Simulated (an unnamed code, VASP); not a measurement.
## Te: VASP beside the unnamed code

Contents of INCAR:

```
PREC = Accurate ; ENCUT = 520
EDIFF = 1E-7 ; ISMEAR = -1
SIGMA = 0.05 ; LREAL = F
LASPH = T ; NELM = 80
ALGO = Normal ; ISIF = 2
LWAVE = F ; LCHARG = T
GGA = CA ; LELF = T
LVHAR = T ; NBANDS = 16
```

The input KPOINTS:

```
regular mesh
0
Gamma
  7 7 5
```

POSCAR

```
Te
1.0
    3.7946491296     -2.1337846985      0.0000000000
    3.7946491296      2.1337846985      0.0000000000
   -0.0936580236      0.0000000000      5.9359814536
Te
3
Direct
    0.0000000000      0.0000000000      0.0000000000
    0.3094466100      0.3094466100      0.3388094900
    0.6905533900      0.6905533900      0.6611905100
```

File input.yaml:

```yaml
crystal:
  lattice:
    - [3.7946491296, -2.1337846985, 0.0]
    - [3.7946491296, 2.1337846985, 0.0]
    - [-0.0936580236, 0.0, 5.9359814536]
  atoms:
    - { symbol: Te, position: [0.0, 0.0, 0.0] }
    - { symbol: Te, position: [0.30944661, 0.30944661, 0.33880949] }
    - { symbol: Te, position: [0.69055339, 0.69055339, 0.66119051] }
kpoints:
  mp_grid: { grid: [7, 7, 5] }
scf:
  occupations: { method: fermi_dirac, width: 0.05 }
hamiltonian:
  xc: lda
  pseudopotentials: { kind: all_electron, lapw: { basis_error: 0.002 } }
output:
  forces: true
  stress: true
  eigenvalues: true
```

Change from the starting cell: volume scaled by 0.98.

Alike in both runs: task single point; functional LDA; k mesh 7 × 7 × 5; occupations fermi-dirac, width 0.05 eV; no spin polarisation.

|  | VASP | unnamed code |
| --- | --- | --- |
| version | VASP 6.6.1 | unnamed code |
| potentials or method | VASP PAW LDA potentials, release 64 (Te), cutoff 520 eV | all-electron LAPW, scalar-relativistic |

```tsv
	VASP	unnamed code	unnamed code less VASP
pressure (GPa)	-1.8	-1.9	-0.06
traceless stress, the component that is largest in VASP (GPa)	0.22	0.22	0.000
rms of the force components (eV/Å)	0.065	0.056	-0.0091
```

LDA's correlation is that of Perdew and Zunger in VASP and of Perdew and Wang (1992) in the unnamed code. Atom by atom the forces differ by 0.009 eV/Å (rms over components). The unnamed code ran all-electron here, and VASP with PAW potentials.

Spin-orbit coupling is off throughout.

Time and hardware:

|  | VASP | unnamed code |
| --- | --- | --- |
| wall time | not given | 15 s |
| run on | 1 core | 2 threads |
| processor | Intel Xeon Platinum 8488C (Sapphire Rapids) | Arm Neoverse V2 |
| launch command | `mpirun -np 1 vasp_std > vasp.out` | `dft run input.yaml --threads 2 --pin off --max-ram 8192MiB --backend cpu --events-out ev --progress --plain --runs-dir out` |

Each time is that of a single run on a host shared with other jobs, which can slow it. A time includes anything else that the run computed. The unnamed code was a development build.
